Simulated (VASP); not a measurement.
A run of VASP 6.6.1:

INCAR

```
SYSTEM = Pb
ALGO = Normal
EDIFF = 1E-6
ENCUT = 500
GGA = PS
GGA_COMPAT = .False.
ISIF = 2
ISMEAR = 0
LASPH = .True.
LCHARG = .False.
LREAL = .False.
LWAVE = .False.
NBANDS = 13
NELM = 120
PREC = Accurate
SIGMA = 0.05
```

The input KPOINTS:

```
k-points
0
Gamma
  16 16 16
  0 0 0
```

File POSCAR:

```
Pb
1.0
    0.0000000000      2.4717155635      2.4717155635
    2.4717155635      0.0000000000      2.4717155635
    2.4717155635      2.4717155635      0.0000000000
Pb
1
Direct
    0.0000000000      0.0000000000      0.0000000000
```

Potentials or basis: VASP PAW PBE potentials, release 64 (Pb_d).

Command:

```console
$ cat potpaw_PBE.64/Pb_d/POTCAR > POTCAR
$ mpirun -np 1 vasp_std > vasp.out
```

Hardware: 1 thread of Intel Xeon 8481C (shared host).

**Question.** Estimate the wall time of this run.

**Answer.** Run time: 46 s on 1 thread of Intel Xeon 8481C, on a shared host, peak memory 0.19 GiB. Counts: scf iterations 10, k points 145.
